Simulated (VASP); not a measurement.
Zn16Se15 (a cell with a defect) (vacancy hop of Se), 31 atoms in the cell. The cell holds a defect, 31 atoms: a = 9.812 Å, b = 9.812 Å, c = 9.812 Å, α = 109.47°, β = 109.47°, γ = 109.47°. 

```yaml
Program: VASP 6.6.1
Task: single point
Functional: PBE0
Potentials_or_basis: VASP PAW PBE potentials, release 64 (Zn, Se)
Cutoff: 400 eV
k_mesh: 1 × 1 × 1
Occupations: fermi-dirac, width 0.01 eV
Spin: no spin polarisation
Dipole_correction: no
Grid_for_exact_exchange_PRECFOCK: Fast
Further_INCAR_settings: LREAL = Auto; ALGO = Normal; EDIFF = 1e-06; NBANDS = 162
```

Potentials or basis: VASP PAW PBE potentials, release 64 (Zn, Se).

Command:

```bash
$ cat potpaw_PBE.64/Zn/POTCAR potpaw_PBE.64/Se/POTCAR > POTCAR
$ cp INCAR.step1 INCAR
$ mpirun -np 1 vasp_gam > vasp.out
$ cp INCAR.step2 INCAR
$ mpirun -np 1 vasp_gam > vasp.out
```

Hardware: 1 thread of Intel(R) Xeon(R) Platinum 8259CL CPU @ 2.50GHz (Skylake/Cascade Lake), on a shared host.

Question: How long does it take, and how much memory?

Answer: It took 12 min on 1 thread of Intel(R) Xeon(R) Platinum 8259CL CPU @ 2.50GHz (Skylake/Cascade Lake) (shared host), peak memory 0.7 GiB. Counts: k points 1.
